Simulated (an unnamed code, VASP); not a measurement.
# SiO2 in VASP and in the unnamed code

The input INCAR:

```
SYSTEM = SiO2
PREC = Accurate
ENCUT = 910
EDIFF = 1E-6
ISMEAR = 0
SIGMA = 0.05
LREAL = .False.
LASPH = .True.
NELM = 120
ALGO = Normal
ISIF = 2
LWAVE = .False.
LCHARG = .False.
NBANDS = 25
GGA_COMPAT = .False.
```

The input KPOINTS:

```
Automatic mesh
0
Gamma
  6 6 8
  0 0 0
```

Contents of POSCAR:

```
SiO2
1.0
    4.2299000000      0.0000000000      0.0000000000
    0.0000000000      4.2299000000      0.0000000000
    0.0000000000      0.0000000000      2.4058000000
Si O
2 4
Direct
    0.5000000000      0.5000000000      0.5000000000
    0.0000000000      0.0000000000      0.0000000000
    0.6944252994      0.6944252994      0.0000000000
    0.1944252994      0.8055747006      0.5000000000
    0.3055747006      0.3055747006      0.0000000000
    0.8055747006      0.1944252994      0.5000000000
```

Input for the unnamed code:

```yaml
crystal:
  lattice:
    - [4.2299, 0.0, 0.0]
    - [0.0, 4.2299, 0.0]
    - [0.0, 0.0, 2.4058]
  atoms:
    - { symbol: Si, position: [0.5, 0.5, 0.5] }
    - { symbol: Si, position: [0.0, 0.0, 0.0] }
    - { symbol: O, position: [0.6944252994, 0.6944252994, 0.0] }
    - { symbol: O, position: [0.1944252994, 0.8055747006, 0.5] }
    - { symbol: O, position: [0.3055747006, 0.3055747006, 0.0] }
    - { symbol: O, position: [0.8055747006, 0.1944252994, 0.5] }
basis:
  ecutwfc: 520.0
kpoints:
  mp_grid: { grid: [6, 6, 8] }
hamiltonian:
  xc: lda
  pseudopotentials: { kind: paw, paw: { folder: soft_1 } }
scf:
  occupations: { method: gaussian, width: 0.05 }
output:
  forces: true
  stress: true
  eigenvalues: true
```

Alike in both runs: task single point; functional LDA; k mesh 6 × 6 × 8; occupations gaussian, width 0.05 eV; no spin polarisation.

```csv
,VASP,unnamed code
version,VASP 6.6.1,unnamed code
potentials or method,"VASP PAW LDA potentials, release 64 (Si, O_h), cutoff 910 eV","scalar-relativistic, plane waves, PAW"
valence electrons in the cell,32,32
```

The unnamed code gave:

```
gap on the k mesh at the Fermi level (eV) : 7.11
least direct gap on the mesh (eV)         : 7.11
rms of the force components (eV/Å)        : 0.025
```

Question: Estimate VASP's values.

Answer: gap on the k mesh at the Fermi level (eV): 7.12; least direct gap on the mesh (eV): 7.12; rms of the force components (eV/Å): 0.047.

LDA's correlation is that of Perdew and Zunger in VASP and of Perdew and Wang (1992) in the unnamed code. Atom by atom the forces differ by 0.022 eV/Å (rms over components).

Noted on VASP's run: the cutoff is short for stress, so the pressure is rough.

Run times:

- unnamed code: 3.7 s of wall time on 2 threads of an Arm Neoverse N1, started by `dft run input.yaml --threads 2 --pin off --max-ram 4096MiB --backend cpu --events-out ev --progress --plain --runs-dir out`.

Each time is that of a single run on a shared host, so it is rough. A run may also have computed things that aren't shown. The unnamed code was a development build.
